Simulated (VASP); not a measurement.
Set up this calculation in VASP 6.6.1, as the native input.

```yaml
Task: single point
Functional: r2SCAN
Potentials_or_basis: VASP PAW PBE potentials, release 64 (Ag)
Cutoff: 550 eV
k_mesh: 8 × 8 × 8
Occupations: gaussian, width 0.1 eV
Spin: no spin polarisation
Dipole_correction: no
Further_INCAR_settings: ALGO = Normal; EDIFF = 1e-06; NBANDS = 12
```

Crystal: Ag.

```
CELL_PARAMETERS angstrom
-1.63341 1.63341 1.63341
1.63341 -1.63341 1.63341
1.63341 1.63341 -1.63341
ATOMIC_POSITIONS crystal
Ag 0.00000 0.00000 0.00000
```

This isn't the form of Ag at room conditions, which is fcc.

These files were run (other wordings do the same):

POSCAR

```
Ag
1.0
   -1.6334119901      1.6334119901      1.6334119901
    1.6334119901     -1.6334119901      1.6334119901
    1.6334119901      1.6334119901     -1.6334119901
Ag
1
Direct
    0.0000000000      0.0000000000      0.0000000000
```

INCAR.step1

```
SYSTEM = Ag
PREC = Accurate ; ENCUT = 550
ISMEAR = 0 ; SIGMA = 0.1
LREAL = .False. ; LASPH = .True.
NELM = 120 ; NBANDS = 12
GGA = PE ; ALGO = Normal
EDIFF = 1E-5 ; LWAVE = .True.
LCHARG = .False. ; GGA_COMPAT = .False.
```

INCAR.step2

```
SYSTEM = Ag
PREC = Accurate ; ENCUT = 550
EDIFF = 1E-6 ; ISMEAR = 0
SIGMA = 0.1 ; LREAL = .False.
LASPH = .True. ; NELM = 120
ALGO = Normal ; ISIF = 2
LWAVE = .False. ; LCHARG = .False.
METAGGA = R2SCAN ; LMIXTAU = .True.
NBANDS = 12 ; ISTART = 1
GGA_COMPAT = .False.
```

KPOINTS

```
Automatic mesh
0
Gamma
  8 8 8
  0 0 0
```

Potentials or basis: VASP PAW PBE potentials, release 64 (Ag).

Launch:

```bash
$ cat potpaw_PBE.64/Ag/POTCAR > POTCAR
$ cp INCAR.step1 INCAR
$ mpirun -np 1 vasp_std > vasp.out
$ cp INCAR.step2 INCAR
$ mpirun -np 1 vasp_std > vasp.out
```

Results of the run:

```json
{
  "Pressure": "0.0 GPa",
  "Band gap on the k mesh": "zero (an odd number of electrons rules out a gap without spin polarisation)"
}
```

Caveat: the PAW data sets were made with another functional, which shifts forces and pressure a little.

Wall time 22 s on 1 thread of Intel Xeon 8481C (shared host), peak memory 0.15 GiB.
